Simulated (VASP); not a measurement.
ZrSnO4, 6 atoms in the cell. The structure is tetragonal, space group P-4m2 (No. 115). Conventional cell: a = 3.609 Å, b = 3.609 Å, c = 5.443 Å, α = 90.00°, β = 90.00°, γ = 90.00°. Zr (site symmetry -4m2) has 8 O at 2.05 to 2.50 Å within 2.7 Å. Sn (site symmetry -4m2) has 8 O at 2.06 to 2.51 Å within 2.7 Å. O (site symmetry 2mm) has 2 Zr at 2.05 Å and 2 Sn at 2.51 Å and 6 O at 2.66 to 2.74 Å within 2.8 Å. O (site symmetry 2mm) has 2 Sn at 2.06 Å and 2 Zr at 2.50 Å and 6 O at 2.66 to 2.74 Å within 2.8 Å. 

* Program: VASP 6.6.1
* Task: relaxation of cell and atoms
* Functional: r2SCAN
* Potentials or basis: VASP PAW PBE potentials, release 64 (Zr_sv, Sn_d, O)
* Cutoff: 600 eV
* k mesh: 6 × 6 × 4
* Occupations: fermi-dirac, width 0.02 eV
* Spin: no spin polarisation
* Dipole correction: no
* Further INCAR settings: ALGO = Normal; EDIFF = 1e-06; IBRION = 2; EDIFFG = -0.005; NSW = 80; ISIF = 3

Potentials or basis: VASP PAW PBE potentials, release 64 (Zr_sv, Sn_d, O).

Run with:

```console
$ cat potpaw_PBE.64/Zr_sv/POTCAR potpaw_PBE.64/Sn_d/POTCAR potpaw_PBE.64/O/POTCAR > POTCAR
$ cp INCAR.step1 INCAR
$ mpirun -np 1 vasp_std > vasp.out
$ cp INCAR.step2 INCAR
$ mpirun -np 1 vasp_std > vasp.out
```

Hardware: 1 thread of Intel Xeon 8259CL (shared host).

Estimate the wall time of this run.

It took 77 min on 1 thread of Intel Xeon 8259CL, on a shared host, peak memory 0.25 GiB. Counts: k points 30, ion steps 11.
